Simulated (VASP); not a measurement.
# TaSnO (I4mm) in VASP: further runs

TaSnO is run at these levels: PBE; tasks: single point.

Everything below comes from runs of VASP 6.6.1. Logs are shortened: lines on timing, memory, paths and dates and some standing lists are left out, and cuts for length are marked.

### 1 The cell of the first run

It takes space group I4mm (No. 107, tetragonal). The conventional cell has a = 2.961 Å, b = 2.961 Å, c = 11.387 Å, α = 90.00°, β = 90.00°, γ = 90.00°. Within 3.0 Å of Ta (site symmetry 4mm) lie 4 O at 2.19 Å and 4 Ta at 2.96 Å. Within 3.9 Å of Sn (site symmetry 4mm) lie 4 Sn at 2.96 Å and 5 O at 3.03 to 3.39 Å and 5 Ta at 3.17 to 3.31 Å. O (site symmetry 4mm) has 4 Ta at 2.19 Å and 4 O at 2.96 Å and 1 Sn at 3.03 Å within 3.1 Å.

The cell was generated, and may not be a known phase.

### 2 Single point, PBE

INCAR

```
PREC = Accurate
ENCUT = 520
EDIFF = 1E-6
ISMEAR = 0
SIGMA = 0.2
LREAL = F
LASPH = T
NELM = 80
ALGO = Normal
ISIF = 2
LWAVE = F
LCHARG = F
GGA = PE
NBANDS = 22
```

KPOINTS

```
regular mesh
0
Gamma
  8 8 8
```

POSCAR

```
TaSnO
1.0
   -1.4805461595      1.4805461595      5.6933567906
    1.4805461595     -1.4805461595      5.6933567906
    1.4805461595      1.4805461595     -5.6933567906
Ta Sn O
1 1 1
Direct
    0.7177645818      0.7177645818      0.0000000000
    0.0082301084      0.0082301084      0.0000000000
    0.2740052998      0.2740052998      0.0000000000
```

Potentials or basis: VASP PAW PBE potentials, release 64 (Ta_pv, Sn_d, O).

Started as:

```console
$ cat potpaw_PBE.64/Ta_pv/POTCAR potpaw_PBE.64/Sn_d/POTCAR potpaw_PBE.64/O/POTCAR > POTCAR
$ mpirun -np 1 vasp_std > vasp.out
```

OUTCAR:

```text
PREC = Accurate
   ENCUT = 520
   EDIFF = 1E-6
   ISMEAR = 0
   LREAL = F
   LASPH = T
   NELM = 80
   ISIF = 2
   GGA = PE

 ion  position               nearest neighbor table
   1  0.718  0.718  0.000-   3 2.19   3 2.19   3 2.19   3 2.19   2 3.17   2 3.17   2 3.17   2 3.17
                             2 3.31
   2  0.008  0.008  0.000-   1 3.17   1 3.17   1 3.17   1 3.17   1 3.31
   3  0.274  0.274  0.000-   1 2.19   1 2.19   1 2.19   1 2.19

  LATTYP: Found a body centered tetragonal cell.
 ALAT       =     2.9610923190
 C/A-ratio  =     3.8454436250

  Lattice vectors:

 A1 = (  -1.4805461595,   1.4805461595,   5.6933567906)
 A2 = (   1.4805461595,  -1.4805461595,   5.6933567906)
 A3 = (   1.4805461595,   1.4805461595,  -5.6933567906)

Analysis of symmetry for initial positions (statically):
=====================================================================
 Subroutine PRICEL returns:
 Original cell was already a primitive cell.

 Routine SETGRP: Setting up the symmetry group for a
 body centered tetragonal supercell.

 Subroutine GETGRP returns: Found  8 space group operations
 (whereof  8 operations were pure point group operations)
 out of a pool of 16 trial point group operations.

The static configuration has the point symmetry C_4v.

Analysis of symmetry for dynamics (positions and initial velocities):
=====================================================================
 Subroutine PRICEL returns:
 Original cell was already a primitive cell.

 Routine SETGRP: Setting up the symmetry group for a
 body centered tetragonal supercell.

 Subroutine GETGRP returns: Found  8 space group operations
 (whereof  8 operations were pure point group operations)
 out of a pool of 16 trial point group operations.

The dynamic configuration has the point symmetry C_4v.

 Subroutine INISYM returns: Found  8 space group operations
 (whereof  8 operations are pure point group operations),
 and found     1 'primitive' translations

----------------------------------------------------------------------------------------

                                     Primitive cell

  volume of cell :      49.9197

  direct lattice vectors                    reciprocal lattice vectors
    -1.480546160  1.480546160  5.693356791     0.000000000  0.337713213  0.087821652
     1.480546160 -1.480546160  5.693356791     0.337713213  0.000000000  0.087821652
     1.480546160  1.480546160 -5.693356791     0.337713213  0.337713213  0.000000000

  length of vectors
     6.066163978  6.066163978  6.066163978     0.348945349  0.348945349  0.477598606

  position of ions in fractional coordinates (direct lattice)
     0.717764582  0.717764582  0.000000000
     0.008230108  0.008230108  0.000000000
     0.274005300  0.274005300  0.000000000

  ion indices of the primitive-cell ions
   primitive index   ion index
                 1           1
                 2           2
                 3           3

----------------------------------------------------------------------------------------

 KPOINTS: regular mesh

Automatic generation of k-mesh.
 Grid dimensions read from file:
 generate k-points for:    8    8    8

 Generating k-lattice:

  Cartesian coordinates                     Fractional coordinates (reciprocal lattice)
     0.000000000  0.042214152  0.010977707     0.125000000  0.000000000  0.000000000
     0.042214152  0.000000000  0.010977707     0.000000000  0.125000000  0.000000000
     0.042214152  0.042214152  0.000000000     0.000000000  0.000000000  0.125000000

  Length of vectors
     0.043618169  0.043618169  0.059699826

  Shift w.r.t. Gamma in fractional coordinates (k-lattice)
     0.000000000  0.000000000  0.000000000

 Subroutine IBZKPT returns following result:
 ===========================================

 Found     59 irreducible k-points:

 Following reciprocal coordinates:
            Coordinates               Weight
  0.000000  0.000000  0.000000      1.000000
  0.125000  0.000000  0.000000      8.000000
  0.250000  0.000000  0.000000      8.000000
  0.375000  0.000000  0.000000      8.000000
  0.500000  0.000000  0.000000      4.000000
  0.125000  0.125000  0.000000      8.000000
[... 16 lines left out ...]
  0.250000  0.125000  0.125000     16.000000
  0.375000  0.125000  0.125000      8.000000
 [... further k-points ...]
   k-points           NKPTS =     59   k-points in BZ     NKDIM =     59   number of bands    NBANDS=     22
   number of dos      NEDOS =    301   number of ions     NIONS =      3
   total plane-waves  NPLWV = 110592
   dimension x,y,z NGX =    48 NGY =   48 NGZ =   48
   dimension x,y,z NGXF=    96 NGYF=   96 NGZF=   96
   ions per type =               1   1   1
   NGX,Y,Z   is equivalent  to a cutoff of  13.15, 13.15, 13.15 a.u.
   NGXF,Y,Z  is equivalent  to a cutoff of  26.31, 26.31, 26.31 a.u.
 SYSTEM =  unknown system
   PREC   = accura    normal or accurate (medium, high low for compatibility)
   ISTART =      0    job   : 0-new  1-cont  2-samecut
   ICHARG =      2    charge: 1-file 2-atom 10-const
   ISPIN  =      1    spin polarized calculation?
   LNONCOLLINEAR =      F non collinear calculations
   LSORBIT =      F    spin-orbit coupling
   LASPH  =      T    aspherical Exc in radial PAW
   ENCUT  =  520.0 eV  38.22 Ry    6.18 a.u.  11.28 11.28 11.28*2*pi/ulx,y,z
   NELM   =     80;   NELMIN=  2; NELMDL= -5     # of ELM steps
   EDIFF  = 0.1E-05   stopping-criterion for ELM
   LREAL  =      F    real-space projection
   EDIFFG = 0.1E-04   stopping-criterion for IOM
   NSW    =      0    number of steps for IOM
   IBRION =     -1    ionic relax: 0-MD 1-quasi-New 2-CG
   NFREE  =      0    steps in history (QN), initial steepest desc. (CG)
   ISIF   =      2    stress and relaxation
   ISYM   =      2    0-nonsym 1-usesym 2-fastsym
   POTIM  = 0.5000    time-step for ionic-motion
   TEBEG  =    0.0;   TEEND  =   0.0 temperature during run
   PSTRESS=    0.0 pullay stress
   NELECT =      31.0000    total number of electrons
   NUPDOWN=      -1.0000    fix difference up-down
   EMIN   =  10.00;   EMAX   =-10.00  energy-range for DOS
   EFERMI =   0.00;   METHOD = LEGACY
   ISMEAR =     0;   SIGMA  =   0.20  broadening in eV -4-tet -1-fermi 0-gaus
   EFERMI_NEDOS =   21; number of points for ismear=-14 and -15
   IALGO  =     38    algorithm
   IMIX   =      4    mixing-type and parameters
     AMIX     =   0.40;   BMIX     =  1.00
     AMIX_MAG =   1.60;   BMIX_MAG =  1.00
  volume/ion in A,a.u.               =      16.64       112.29
  Fermi-wavevector in a.u.,A,eV,Ry     =   1.396705  2.639389 26.542032  1.950784
  Thomas-Fermi vector in A             =   2.520033
   LORBIT       =      0    0 simple, 1 ext, 2 COOP (PROOUT), +10 PAW based schemes
   GGA     = PE    functional components
   LHFCALC =     F    Hartree Fock is set to
   AEXX    =    0.0000 exact exchange contribution
   IVDW    =     0    specifies the selected vdW correction
   LEPSILON=     F    determine dielectric tensor
   LRPA    =     F    only Hartree local field effects (RPA)
 non-spin polarized calculation
 Gauss-broadening in eV      SIGMA  =   0.20
  energy-cutoff  :      520.00
  volume of cell :       49.92
 maximum number of plane-waves:      1378
 NGX is ok and might be reduce to    48

 number of electron      30.9999997 magnetization

 Free energy of the ion-electron system (eV)
  ---------------------------------------------------
  ext. energy  EPLUGINS =         0.00000000
  ---------------------------------------------------
  free energy    TOTEN  =       -23.11709546 eV

  energy without entropy =      -23.06142636  energy(sigma->0) =      -23.08926091

 E-fermi :   8.0987     XC(G=0): -11.5585

 val. band max:        8.0801242022   @ k =   0.3750   0.1250   0.0000
 cond. band min:       8.1109575053   @ k =  -0.3750   0.1250  -0.0000
 fundamental gap:      0.0308333031
 Fermi energy:         8.0987110452

 k-point     1 :       0.0000    0.0000    0.0000
  band No.  band energies     occupation
      1     -27.7312      2.00000
      2     -27.4892      2.00000
      3     -27.4892      2.00000
      4     -13.8682      2.00000
      5     -13.5894      2.00000
      6     -13.3473      2.00000
[... 14 lines left out ...]
     21      15.5536      0.00000
     22      15.5536      0.00000

 k-point     2 :       0.1250    0.0000    0.0000
  band No.  band energies     occupation
      1     -27.7215      2.00000
      2     -27.5944      2.00000
      3     -27.4784      2.00000
      4     -13.8256      2.00000
      5     -13.5587      2.00000
      6     -13.3735      2.00000
[... 14 lines left out ...]
     21      13.2194      0.00000
     22      15.7524      0.00000

 k-point     3 :       0.2500    0.0000    0.0000
  band No.  band energies     occupation
      1     -27.8489      2.00000
      2     -27.6892      2.00000
      3     -27.4524      2.00000
      4     -13.7474      2.00000
      5     -13.4652      2.00000
      6     -13.4361      2.00000
[... 14 lines left out ...]
     21      12.4319      0.00000
     22      16.3809      0.00000

 k-point     4 :       0.3750    0.0000    0.0000
  band No.  band energies     occupation
      1     -28.0858      2.00000
      2     -27.6635      2.00000
      3     -27.4261      2.00000
      4     -13.7001      2.00000
      5     -13.4989      2.00000
      6     -13.4629      2.00000
[... 14 lines left out ...]
     21      13.7770      0.00000
     22      15.1608      0.00000

 k-point     5 :       0.5000    0.0000    0.0000
  band No.  band energies     occupation
      1     -28.1816      2.00000
      2     -27.6523      2.00000
      3     -27.4152      2.00000
      4     -13.6863      2.00000
      5     -13.5245      2.00000
      6     -13.4831      2.00000
[... 417 lines left out ...]
 k-point    22 :       0.1250    0.1250    0.1250
  band No.  band energies     occupation
      1     -27.8153      2.00000
      2     -27.7603      2.00000
      3     -27.6527      2.00000
      4     -13.5433      2.00000
      5     -13.5007      2.00000
      6     -13.4345      2.00000
[... 14 lines left out ...]
     21      11.9053      0.00000
     22      13.5534      0.00000

 k-point    23 :       0.2500    0.1250    0.1250
  band No.  band energies     occupation
      1     -28.0133      2.00000
      2     -27.7434      2.00000
      3     -27.6284      2.00000
      4     -13.5591      2.00000
      5     -13.4873      2.00000
      6     -13.4722      2.00000
[... 14 lines left out ...]
     21      12.7379      0.00000
     22      14.4670      0.00000

 k-point    24 :       0.3750    0.1250    0.1250
  band No.  band energies     occupation
      1     -28.1027      2.00000
      2     -27.7267      2.00000
      3     -27.6182      2.00000
      4     -13.5830      2.00000
      5     -13.5116      2.00000
      6     -13.4627      2.00000
[... 14 lines left out ...]
     21      13.4213      0.00000
     22      14.8784      0.00000

 [... further k-points ...]

------------------------ aborting loop because EDIFF is reached ----------------------------------------

  FORCE on cell =-STRESS in cart. coord.  units (eV):
  Direction    XX          YY          ZZ          XY          YZ          ZX
  --------------------------------------------------------------------------------------
  -------------------------------------------------------------------------------------
  Total       -0.0761043     -0.0761043      0.0185119      0.0000000      0.0000000      0.0000000
  in kB       -2.4425730     -2.4425730      0.5941398      0.0000000      0.0000000      0.0000000
  external PRESSURE =      -1.4303354 kB  Pullay stress =       0.0000000 kB

 VOLUME and BASIS-vectors are now :
 -----------------------------------------------------------------------------
  energy-cutoff  :      520.00
  volume of cell :       49.92
      direct lattice vectors                 reciprocal lattice vectors
    -1.480546160  1.480546160  5.693356791     0.000000000  0.337713213  0.087821652
     1.480546160 -1.480546160  5.693356791     0.337713213  0.000000000  0.087821652
     1.480546160  1.480546160 -5.693356791     0.337713213  0.337713213  0.000000000

 POSITION                                       TOTAL-FORCE (eV/Angst)
 -----------------------------------------------------------------------------------
      0.00000      0.00000      8.17298        -0.000000     -0.000000     -0.083745
      0.00000      0.00000      0.09371         0.000000      0.000000      0.058315
      0.00000      0.00000      3.12002         0.000000      0.000000      0.025430
 -----------------------------------------------------------------------------------
    total drift:                                0.000000      0.000000      0.000621

  FREE ENERGIE OF THE ION-ELECTRON SYSTEM (eV)
  ---------------------------------------------------
  free  energy   TOTEN  =       -23.1170954559 eV

  energy  without entropy=      -23.0614263595  energy(sigma->0) =      -23.08926091
```

Wall time 3 min (1 thread of Intel Xeon Platinum 8375C at 2.90GHz (Ice Lake), shared host); peak memory 0.36 GiB.

Results:

- Free energy: -23.1171 eV
- Pressure: -0.1 GPa
- Largest force: 0.084 eV/Å
- Band gap on the k mesh: zero (an odd number of electrons rules out a gap without spin polarisation)

Forces on the atoms (eV/Å):
```
Ta   0.000  0.000 -0.084
Sn   0.000  0.000  0.058
O    0.000  0.000  0.025
```

Caveat: spin-orbit coupling is left out, which moves the levels of the heavy elements.

### 3 Single point, PBE

This run uses another cell than the first one, of 16.72 Å³/atom.

INCAR

```
SYSTEM = TaSnO
PREC = Accurate ; ENCUT = 520
EDIFF = 1E-6 ; ISMEAR = 0
SIGMA = 0.1 ; LREAL = .FALSE.
LASPH = .TRUE. ; NELM = 80
ALGO = Normal ; ISIF = 2
LWAVE = .FALSE. ; LCHARG = .FALSE.
GGA = PE ; NBANDS = 22
```

KPOINTS

```
Automatic mesh
0
G
  16 16 16
  0 0 0
```

POSCAR

```
TaSnO
1.0
   -1.4740976756      1.4740976756      5.7692945409
    1.4740976756     -1.4740976756      5.7692945409
    1.4740976756      1.4740976756     -5.7692945409
Ta Sn O
1 1 1
Direct
    0.7170974488      0.7170974488      0.0000000000
    0.0093308635      0.0093308635      0.0000000000
    0.2735716777      0.2735716777      0.0000000000
```

Potentials or basis: VASP PAW PBE potentials, release 64 (Ta_pv, Sn_d, O).

Started as:

```console
$ cat potpaw_PBE.64/Ta_pv/POTCAR potpaw_PBE.64/Sn_d/POTCAR potpaw_PBE.64/O/POTCAR > POTCAR
$ mpirun -np 1 vasp_std > vasp.out
```

Run time: 15 min. Hardware: 1 thread of Intel Xeon Platinum 8375C at 2.90GHz (Ice Lake), shared host; peak memory 0.64 GiB.

It converged, with:

- Free energy: -23.1133 eV
- Pressure: 0.2 GPa
- Largest force: 0.019 eV/Å
- Band gap on the k mesh: zero (an odd number of electrons rules out a gap without spin polarisation)

Forces in eV/Å, atoms in the order of the input:
```
Ta   0.000  0.000 -0.015
Sn   0.000  0.000 -0.004
O    0.000  0.000  0.019
```

Stress tensor (GPa, compression positive):
```
0.30 0.00 0.00
0.00 0.30 0.00
0.00 0.00 0.01
```

Levels at points of the mesh, in eV from the Fermi level:
```tsv
k point	band 11	band 12	band 13	band 14	band 15	band 16	band 17	band 18	band 19	band 20
(0.00, 0.00, 0.00)	-7.40	-5.39	-5.39	-3.59	-1.71	1.45	1.88	2.00	2.00	2.66
(0.50, 0.00, 0.00)	-7.58	-6.89	-5.55	-4.62	-1.79	0.31	1.38	1.90	2.88	4.57
(0.50, 0.50, 0.00)	-7.10	-6.00	-2.77	-2.72	-2.66	-0.16	0.98	1.53	2.10	4.59
(0.50, 0.50, 0.50)	-6.24	-5.39	-5.39	-4.30	-3.59	1.87	2.11	2.11	2.66	5.43
```

Caveat: spin-orbit coupling is left out, which moves the levels of the heavy elements.

The gap in the log of VASP goes by the Fermi energy; the results here count the filled bands.